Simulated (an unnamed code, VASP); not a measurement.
One calculation of C, two programs

The input INCAR:

```
SYSTEM = C
PREC = Accurate
ENCUT = 520
EDIFF = 1E-6
ISMEAR = -1
SIGMA = 0.08
LREAL = .FALSE.
LASPH = .TRUE.
NELM = 60
ALGO = Normal
ISIF = 2
LWAVE = .FALSE.
LCHARG = .FALSE.
GGA = PS
NBANDS = 16
```

File KPOINTS:

```
regular mesh
0
G
  15 15 15
  0 0 0
```

The input POSCAR:

```
C
1.0
    1.2176994656      0.7030391142     11.1500000000
   -1.2176994656      0.7030391142     11.1500000000
    0.0000000000     -1.4060782285     11.1500000000
C
4
Direct
    0.0500000000      0.0500000000      0.0500000000
    0.9500000000      0.9500000000      0.9500000000
    0.2830000000      0.2830000000      0.2830000000
    0.7170000000      0.7170000000      0.7170000000
```

Input for the unnamed code:

```yaml
crystal:
  lattice:
    - [1.2176994656, 0.7030391142, 11.15]
    - [-1.2176994656, 0.7030391142, 11.15]
    - [0.0, -1.4060782285, 11.15]
  atoms:
    - { symbol: C, position: [0.05, 0.05, 0.05] }
    - { symbol: C, position: [0.95, 0.95, 0.95] }
    - { symbol: C, position: [0.283, 0.283, 0.283] }
    - { symbol: C, position: [0.717, 0.717, 0.717] }
kpoints:
  mp_grid: { grid: [15, 15, 15] }
  band_path:
    path:
      - [0.0, 0.0, 0.0]
      - [0.5, 0.5, 0.5]
      - [0.8306828933, 0.1693171067, 0.5]
      - [0.5, -0.1693171067, 0.1693171067]
      - [0.5, 0.0, 0.0]
      - [0.0, 0.0, 0.0]
      - [0.3346585534, -0.3346585534, 0.0]
      - [0.6653414467, 0.0, 0.3346585533]
      - [0.5, 0.0, 0.5]
    npoints: 5
scf:
  occupations: { method: fermi_dirac, width: 0.08 }
hamiltonian:
  xc: pbesol
  pseudopotentials: { kind: all_electron, lapw: { basis_error: 0.001 } }
output:
  forces: true
  stress: true
  eigenvalues: true
```

Change from the starting cell: equal xx and yy strain of -1 %.

Alike in both runs: task single point; functional PBEsol; k mesh 15 × 15 × 15; occupations fermi-dirac, width 0.08 eV; no spin polarisation.

|  | VASP | unnamed code |
| --- | --- | --- |
| version | VASP 6.6.1 | unnamed code |
| potentials or method | VASP PAW PBE potentials, release 64 (C), cutoff 520 eV | all-electron LAPW, scalar-relativistic |

|  | VASP | unnamed code | unnamed code less VASP |
| --- | --- | --- | --- |
| pressure (GPa) | 5.6 | 5.1 | -0.45 |
| traceless stress, the component that is largest in VASP (GPa) | -5.28 | -4.78 | +0.507 |
| rms of the force components (eV/Å) | 0.102 | 0.103 | +0.0006 |

VASP's potentials were made for PBE, not for PBEsol. Atom by atom the forces differ by 0.001 eV/Å (rms over components). The unnamed code ran all-electron here, and VASP with PAW potentials.

How long it took:

|  | unnamed code | VASP |
| --- | --- | --- |
| wall time | 240 s | not given |
| run on | 1 thread | 1 core |
| processor | Arm Neoverse V1 | Intel Xeon 6975P-C (Granite Rapids) |
| launch command | `dft run input.yaml --threads 1 --pin off --max-ram 6144MiB --backend cpu --events-out ev --progress --plain --runs-dir out` | `mpirun -np 1 vasp_std > vasp.out` |

Each run was timed once on a shared host, so it is rough. A run may also have computed things that aren't shown. The unnamed code was a development build.
